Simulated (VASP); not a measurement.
# Zr2C in VASP: a series of runs

Runs on Zr2C. Level: PBE. Tasks: single point.

Everything below comes from runs of VASP 6.6.1. Logs are shortened: lines on timing, memory, paths and dates and some standing lists are left out, and cuts for length are marked.

## Step 1: The cell of the first run

The structure is trigonal, space group R-3m (No. 166). The conventional cell has a = 3.335 Å, b = 3.335 Å, c = 16.149 Å, α = 90.00°, β = 90.00°, γ = 120.00°. Within 3.0 Å of Zr (site symmetry 3m) lie 3 C at 2.30 Å. C (site symmetry -3m) has 6 Zr at 2.30 Å within 3.0 Å.

The cell was built from a structure type or drawn by symmetry, and may not be a known phase.

## Step 2: Single point, PBE

Input file INCAR:

```
SYSTEM = Zr2C
PREC     = Accurate       ! precision mode
ENCUT    = 520            ! plane-wave cutoff, eV
EDIFF    = 1E-6           ! SCF threshold, eV
ISMEAR   = 0              ! smearing method
SIGMA    = 0.1            ! smearing width, eV
LREAL    = .FALSE.        ! projectors in reciprocal space
LASPH    = .TRUE.         ! aspherical terms in the spheres
NELM     = 60             ! most SCF steps
ALGO     = Normal         ! electronic algorithm
ISIF     = 2              ! what is computed and relaxed
LWAVE    = .FALSE.        ! write WAVECAR
LCHARG   = .TRUE.         ! write CHGCAR
GGA      = PE             ! functional
LELF     = .TRUE.         ! ELF
LVHAR    = .TRUE.       
NBANDS   = 21             ! bands
```

Input file KPOINTS:

```
Automatic mesh
0
G
  6 6 6
  0 0 0
```

Input file POSCAR:

```
Zr2C
1.0
    1.6677327000      0.9628659000      5.3828681000
   -1.6677327000      0.9628659000      5.3828681000
    0.0000000000     -1.9257318000      5.3828681000
Zr C
2 1
Direct
    0.2555690000      0.2555690000      0.2555690000
    0.7444310000      0.7444310000      0.7444310000
    0.0000000000      0.0000000000      0.0000000000
```

Potentials or basis: VASP PAW PBE potentials, release 64 (Zr_sv, C).

Run with:

```sh
cat potpaw_PBE.64/Zr_sv/POTCAR potpaw_PBE.64/C/POTCAR > POTCAR
mpirun -np 1 vasp_std > vasp.out
```

OUTCAR:

```text
SYSTEM = Zr2C
   PREC = Accurate
   ENCUT = 520
   EDIFF = 1E-6
   ISMEAR = 0
   LREAL = .FALSE.
   LASPH = .TRUE.
   NELM = 60
   ISIF = 2
   GGA = PE

 ion  position               nearest neighbor table
   1  0.256  0.256  0.256-   3 2.30   3 2.30   3 2.30   2 3.16   2 3.16   2 3.16   2 3.46   2 3.46
                             2 3.46
   2  0.744  0.744  0.744-   3 2.30   3 2.30   3 2.30   1 3.16   1 3.16   1 3.16   1 3.46   1 3.46
                             1 3.46
   3  0.000  0.000  0.000-   2 2.30   1 2.30   2 2.30   2 2.30   1 2.30   1 2.30

  LATTYP: Found a trigonal (rhomboedric) cell.
 ALAT       =     5.7169670352
 COS(alpha) =     0.8298031538

  Lattice vectors:

 A1 = (   1.6677327000,   0.9628659000,   5.3828681000)
 A2 = (  -1.6677327000,   0.9628659000,   5.3828681000)
 A3 = (   0.0000000000,  -1.9257318000,   5.3828681000)

Analysis of symmetry for initial positions (statically):
=====================================================================
 Subroutine PRICEL returns:
 Original cell was already a primitive cell.

 Routine SETGRP: Setting up the symmetry group for a
 trigonal (rhombohedral) supercell.

 Subroutine GETGRP returns: Found 12 space group operations
 (whereof 12 operations were pure point group operations)
 out of a pool of 12 trial point group operations.

The static configuration has the point symmetry D_3d.

Analysis of symmetry for dynamics (positions and initial velocities):
=====================================================================
 Subroutine PRICEL returns:
 Original cell was already a primitive cell.

 Routine SETGRP: Setting up the symmetry group for a
 trigonal (rhombohedral) supercell.

 Subroutine GETGRP returns: Found 12 space group operations
 (whereof 12 operations were pure point group operations)
 out of a pool of 12 trial point group operations.

The dynamic configuration has the point symmetry D_3d.

 Subroutine INISYM returns: Found 12 space group operations
 (whereof 12 operations are pure point group operations),
 and found     1 'primitive' translations

----------------------------------------------------------------------------------------

                                     Primitive cell

  volume of cell :      51.8630

  direct lattice vectors                    reciprocal lattice vectors
     1.667732700  0.962865900  5.382868100     0.299808237  0.173094370  0.061924856
    -1.667732700  0.962865900  5.382868100    -0.299808237  0.173094370  0.061924856
     0.000000000 -1.925731800  5.382868100     0.000000000 -0.346188741  0.061924856

  length of vectors
     5.716967035  5.716967035  5.716967023     0.351683562  0.351683562  0.351683568

  position of ions in fractional coordinates (direct lattice)
     0.255569000  0.255569000  0.255569000
     0.744431000  0.744431000  0.744431000
     0.000000000  0.000000000  0.000000000

  ion indices of the primitive-cell ions
   primitive index   ion index
                 1           1
                 2           2
                 3           3

----------------------------------------------------------------------------------------

 KPOINTS: Automatic mesh

Automatic generation of k-mesh.
 Grid dimensions read from file:
 generate k-points for:    6    6    6

 Generating k-lattice:

  Cartesian coordinates                     Fractional coordinates (reciprocal lattice)
     0.049968039  0.028849062  0.010320809     0.166666667  0.000000000  0.000000000
    -0.049968039  0.028849062  0.010320809     0.000000000  0.166666667  0.000000000
     0.000000000 -0.057698123  0.010320809     0.000000000  0.000000000  0.166666667

  Length of vectors
     0.058613927  0.058613927  0.058613928

  Shift w.r.t. Gamma in fractional coordinates (k-lattice)
     0.000000000  0.000000000  0.000000000

 Subroutine IBZKPT returns following result:
 ===========================================

 Found     32 irreducible k-points:

 Following reciprocal coordinates:
            Coordinates               Weight
  0.000000  0.000000  0.000000      1.000000
  0.166667 -0.000000 -0.000000      6.000000
  0.333333 -0.000000  0.000000      6.000000
  0.500000 -0.000000  0.000000      3.000000
  0.166667  0.166667 -0.000000      6.000000
  0.333333  0.166667  0.000000     12.000000
[... 16 lines left out ...]
  0.500000  0.500000  0.166667      6.000000
 -0.333333  0.500000  0.166667     12.000000
 [... further k-points ...]
   k-points           NKPTS =     32   k-points in BZ     NKDIM =     32   number of bands    NBANDS=     21
   number of dos      NEDOS =    301   number of ions     NIONS =      3
   total plane-waves  NPLWV = 110592
   dimension x,y,z NGX =    48 NGY =   48 NGZ =   48
   dimension x,y,z NGXF=    96 NGYF=   96 NGZF=   96
   ions per type =               2   1
   NGX,Y,Z   is equivalent  to a cutoff of  13.96, 13.96, 13.96 a.u.
   NGXF,Y,Z  is equivalent  to a cutoff of  27.92, 27.92, 27.92 a.u.
 SYSTEM =  Zr2C
   PREC   = accura    normal or accurate (medium, high low for compatibility)
   ISTART =      0    job   : 0-new  1-cont  2-samecut
   ICHARG =      2    charge: 1-file 2-atom 10-const
   ISPIN  =      1    spin polarized calculation?
   LNONCOLLINEAR =      F non collinear calculations
   LSORBIT =      F    spin-orbit coupling
   LASPH  =      T    aspherical Exc in radial PAW
   ENCUT  =  520.0 eV  38.22 Ry    6.18 a.u.  10.63 10.63 10.63*2*pi/ulx,y,z
   NELM   =     60;   NELMIN=  2; NELMDL= -5     # of ELM steps
   EDIFF  = 0.1E-05   stopping-criterion for ELM
   LREAL  =      F    real-space projection
   EDIFFG = 0.1E-04   stopping-criterion for IOM
   NSW    =      0    number of steps for IOM
   IBRION =     -1    ionic relax: 0-MD 1-quasi-New 2-CG
   NFREE  =      0    steps in history (QN), initial steepest desc. (CG)
   ISIF   =      2    stress and relaxation
   ISYM   =      2    0-nonsym 1-usesym 2-fastsym
   POTIM  = 0.5000    time-step for ionic-motion
   TEBEG  =    0.0;   TEEND  =   0.0 temperature during run
   PSTRESS=    0.0 pullay stress
   NELECT =      28.0000    total number of electrons
   NUPDOWN=      -1.0000    fix difference up-down
   EMIN   =  10.00;   EMAX   =-10.00  energy-range for DOS
   EFERMI =   0.00;   METHOD = LEGACY
   ISMEAR =     0;   SIGMA  =   0.10  broadening in eV -4-tet -1-fermi 0-gaus
   EFERMI_NEDOS =   21; number of points for ismear=-14 and -15
   IALGO  =     38    algorithm
   IMIX   =      4    mixing-type and parameters
     AMIX     =   0.40;   BMIX     =  1.00
     AMIX_MAG =   1.60;   BMIX_MAG =  1.00
  volume/ion in A,a.u.               =      17.29       116.66
  Fermi-wavevector in a.u.,A,eV,Ry     =   1.333036  2.519072 24.177335  1.776984
  Thomas-Fermi vector in A             =   2.461925
   LORBIT       =      0    0 simple, 1 ext, 2 COOP (PROOUT), +10 PAW based schemes
   GGA     = PE    functional components
   LHFCALC =     F    Hartree Fock is set to
   AEXX    =    0.0000 exact exchange contribution
   IVDW    =     0    specifies the selected vdW correction
   LEPSILON=     F    determine dielectric tensor
   LRPA    =     F    only Hartree local field effects (RPA)
 non-spin polarized calculation
 Gauss-broadening in eV      SIGMA  =   0.10
  energy-cutoff  :      520.00
  volume of cell :       51.86
 maximum number of plane-waves:      1431
 NGX is ok and might be reduce to    48
   NGX = 21   NGY = 21   NGZ = 21

 number of electron      28.0000000 magnetization

 Free energy of the ion-electron system (eV)
  ---------------------------------------------------
  ext. energy  EPLUGINS =         0.00000000
  ---------------------------------------------------
  free energy    TOTEN  =       -28.17607247 eV

  energy without entropy =      -28.16341405  energy(sigma->0) =      -28.16974326

 E-fermi :   8.7874     XC(G=0): -11.3271

 val. band max:        8.7787039890   @ k =   0.5000   0.1667   0.0000
 cond. band min:       8.8072033870   @ k =   0.5000   0.5000   0.5000
 fundamental gap:      0.0284993980
 Fermi energy:         8.7873608571

 k-point     1 :       0.0000    0.0000    0.0000
  band No.  band energies     occupation
      1     -39.7880      2.00000
      2     -39.6714      2.00000
      3     -18.3129      2.00000
      4     -17.5550      2.00000
      5     -17.5550      2.00000
      6     -17.4712      2.00000
[... 13 lines left out ...]
     20      12.8862      0.00000
     21      12.8862      0.00000

 k-point     2 :       0.1667   -0.0000   -0.0000
  band No.  band energies     occupation
      1     -39.7652      2.00000
      2     -39.6636      2.00000
      3     -18.2454      2.00000
      4     -17.7066      2.00000
      5     -17.5982      2.00000
      6     -17.5919      2.00000
[... 13 lines left out ...]
     20      12.9599      0.00000
     21      14.0295      0.00000

 k-point     3 :       0.3333   -0.0000    0.0000
  band No.  band energies     occupation
      1     -39.7142      2.00000
      2     -39.6531      2.00000
      3     -18.1222      2.00000
      4     -17.9827      2.00000
      5     -17.8353      2.00000
      6     -17.6640      2.00000
[... 13 lines left out ...]
     20      12.8522      0.00000
     21      14.7590      0.00000

 k-point     4 :       0.5000   -0.0000    0.0000
  band No.  band energies     occupation
      1     -39.6784      2.00000
      2     -39.6580      2.00000
      3     -18.1739      2.00000
      4     -18.0743      2.00000
      5     -17.8046      2.00000
      6     -17.7079      2.00000
[... 13 lines left out ...]
     20      13.4211      0.00000
     21      13.5951      0.00000

 k-point     5 :       0.1667    0.1667   -0.0000
  band No.  band energies     occupation
      1     -39.7639      2.00000
      2     -39.6650      2.00000
      3     -18.2386      2.00000
      4     -17.7086      2.00000
      5     -17.6107      2.00000
      6     -17.6059      2.00000
[... 13 lines left out ...]
     20      13.3766      0.00000
     21      14.0905      0.00000

 k-point     6 :       0.3333    0.1667    0.0000
  band No.  band energies     occupation
      1     -39.7267      2.00000
      2     -39.6561      2.00000
      3     -18.1499      2.00000
      4     -17.8874      2.00000
      5     -17.8168      2.00000
      6     -17.6338      2.00000
[... 13 lines left out ...]
     20      13.7446      0.00000
     21      14.7912      0.00000

 k-point     7 :       0.5000    0.1667    0.0000
  band No.  band energies     occupation
      1     -39.6814      2.00000
      2     -39.6550      2.00000
      3     -18.1308      2.00000
      4     -18.0282      2.00000
      5     -17.8818      2.00000
      6     -17.7599      2.00000
[... 13 lines left out ...]
     20      13.7162      0.00000
     21      14.5786      0.00000
[... 291 lines left out ...]
      1     -39.7179      2.00000
      2     -39.6650      2.00000
      3     -18.1328      2.00000
      4     -17.9362      2.00000
      5     -17.7763      2.00000
      6     -17.6080      2.00000
[... 13 lines left out ...]
     20      13.8249      0.00000
     21      14.9162      0.00000

 k-point    21 :      -0.3333    0.3333    0.1667
  band No.  band energies     occupation
      1     -39.6785      2.00000
      2     -39.6579      2.00000
      3     -18.1756      2.00000
      4     -18.0741      2.00000
      5     -17.8267      2.00000
      6     -17.7262      2.00000
[... 13 lines left out ...]
     20      13.6969      0.00000
     21      14.5583      0.00000

 k-point    22 :      -0.1667    0.3333    0.1667
  band No.  band energies     occupation
      1     -39.6876      2.00000
      2     -39.6488      2.00000
      3     -18.1490      2.00000
      4     -18.0850      2.00000
      5     -17.8547      2.00000
      6     -17.7458      2.00000
[... 13 lines left out ...]
     20      14.1595      0.00000
     21      14.3603      0.00000

 k-point    23 :       0.5000    0.5000    0.1667
  band No.  band energies     occupation
      1     -39.7064      2.00000
      2     -39.6610      2.00000
      3     -18.1738      2.00000
      4     -18.0742      2.00000
      5     -17.7003      2.00000
      6     -17.6958      2.00000
[... 13 lines left out ...]
     20      13.4113      0.00000
     21      14.4699      0.00000

 k-point    24 :      -0.3333    0.5000    0.1667
  band No.  band energies     occupation
      1     -39.6813      2.00000
      2     -39.6551      2.00000
      3     -18.2008      2.00000
      4     -18.1101      2.00000
      5     -17.8205      2.00000
      6     -17.6954      2.00000
[... 13 lines left out ...]
     20      13.7195      0.00000
     21      14.4490      0.00000

 [... further k-points ...]
[... 5 lines left out ...]
  --------------------------------------------------------------------------------------
  -------------------------------------------------------------------------------------
  Total        0.0059005      0.0059005      0.1778300      0.0000000     -0.0000000      0.0000000
  in kB        0.1822825      0.1822825      5.4936161      0.0000000     -0.0000000      0.0000000
  external PRESSURE =       1.9527271 kB  Pullay stress =       0.0000000 kB

 VOLUME and BASIS-vectors are now :
 -----------------------------------------------------------------------------
  energy-cutoff  :      520.00
  volume of cell :       51.86
      direct lattice vectors                 reciprocal lattice vectors
     1.667732700  0.962865900  5.382868100     0.299808237  0.173094370  0.061924856
    -1.667732700  0.962865900  5.382868100    -0.299808237  0.173094370  0.061924856
     0.000000000 -1.925731800  5.382868100     0.000000000 -0.346188741  0.061924856

 POSITION                                       TOTAL-FORCE (eV/Angst)
 -----------------------------------------------------------------------------------
      0.00000      0.00000      4.12708         0.000000     -0.000000     -0.053574
      0.00000      0.00000     12.02152         0.000000      0.000000      0.053574
      0.00000      0.00000      0.00000         0.000000      0.000000      0.000000
 -----------------------------------------------------------------------------------
    total drift:                               -0.000000      0.000000     -0.000000

  FREE ENERGIE OF THE ION-ELECTRON SYSTEM (eV)
  ---------------------------------------------------
  free  energy   TOTEN  =       -28.1760724652 eV

  energy  without entropy=      -28.1634140469  energy(sigma->0) =      -28.16974326
```

Run time: 43 s. Hardware: 1 thread of Intel Xeon 6975P-C (Granite Rapids), shared host; peak memory 0.31 GiB.

What came out:

- Free energy: -28.1761 eV
- Pressure: 0.2 GPa
- Largest force: 0.054 eV/Å
- Band gap on the k mesh: zero (bands 14 and 15 overlap by 1.25 eV)

Forces in eV/Å, atoms in the order of the input:
```
Zr   0.000  0.000 -0.054
Zr   0.000  0.000  0.054
C    0.000  0.000  0.000
```

Stress tensor (GPa, compression positive):
```
0.02 0.00 0.00
0.00 0.02 0.00
0.00 0.00 0.55
```

Caveat: the k points lie up to 0.37 Å⁻¹ apart, too coarse for converged energies and pressures of a metal.

## Step 3: Single point, PBE, collinear spin

Input file INCAR:

```
SYSTEM = Zr2C
PREC = Accurate
ENCUT = 520
EDIFF = 1E-6
ISMEAR = 0
SIGMA = 0.1
LREAL = .FALSE.
LASPH = .TRUE.
NELM = 150
ALGO = Normal
ISIF = 2
LWAVE = .FALSE.
LCHARG = .FALSE.
ISPIN = 2
MAGMOM = 1 1 0
LORBIT = 11
LMAXMIX = 4
GGA = PE
NBANDS = 25
```

Input file KPOINTS:

```
regular mesh
0
G
  6 6 6
  0 0 0
```

POSCAR is that of step 2.

Potentials or basis: VASP PAW PBE potentials, release 64 (Zr_sv, C).

Run with:

```sh
cat potpaw_PBE.64/Zr_sv/POTCAR potpaw_PBE.64/C/POTCAR > POTCAR
mpirun -np 1 vasp_std > vasp.out
```

Wall time 88 s (1 thread of Intel Xeon 6975P-C (Granite Rapids), shared host); peak memory 0.41 GiB.

It converged, with:

| Quantity | Value |
| --- | --- |
| Free energy | -28.1761 eV |
| Pressure | 0.2 GPa |
| Largest force | 0.054 eV/Å |
| Band gap on the k mesh | zero (filled and empty bands overlap) |
| Net moment | 0.00 μB per cell |
| Valence electrons inside the program's atomic spheres | Zr 9.82; C 2.38 |

Forces in eV/Å, atoms in the order of the input:
```
Zr   0.000  0.000 -0.054
Zr   0.000  0.000  0.054
C    0.000  0.000  0.000
```

Stress tensor (GPa, compression positive):
```
0.02 0.00 0.00
0.00 0.02 0.00
0.00 0.00 0.55
```

Levels at points of the mesh, in eV from the Fermi level:
Spin up:
| k point | band 11 | band 12 | band 13 | band 14 | band 15 | band 16 | band 17 | band 18 |
| --- | --- | --- | --- | --- | --- | --- | --- | --- |
| (0.00, 0.00, 0.00) | -2.70 | -2.70 | -2.05 | 0.78 | 0.78 | 1.13 | 2.82 | 2.82 |
| (0.50, 0.00, 0.00) | -2.87 | -2.42 | -1.44 | -0.79 | 0.21 | 2.61 | 2.82 | 4.26 |
| (0.50, 0.50, 0.00) | -2.63 | -2.61 | -1.95 | -0.63 | 1.09 | 3.45 | 3.63 | 4.39 |
| (0.50, 0.50, 0.50) | -2.58 | -2.58 | -1.10 | 0.02 | 1.14 | 1.14 | 2.61 | 2.61 |
Spin down:
| k point | band 12 | band 13 | band 14 | band 15 | band 16 | band 17 |
| --- | --- | --- | --- | --- | --- | --- |
| (0.00, 0.00, 0.00) | -2.70 | -2.05 | 0.78 | 0.78 | 1.13 | 2.82 |
| (0.50, 0.00, 0.00) | -2.42 | -1.44 | -0.79 | 0.21 | 2.61 | 2.82 |
| (0.50, 0.50, 0.00) | -2.61 | -1.95 | -0.63 | 1.09 | 3.45 | 3.63 |
| (0.50, 0.50, 0.50) | -2.58 | -1.10 | 0.02 | 1.14 | 1.14 | 2.61 |

Caveat: the k points lie up to 0.37 Å⁻¹ apart, too coarse for converged energies and pressures of a metal.

(Part 1 of 2 ends here.)
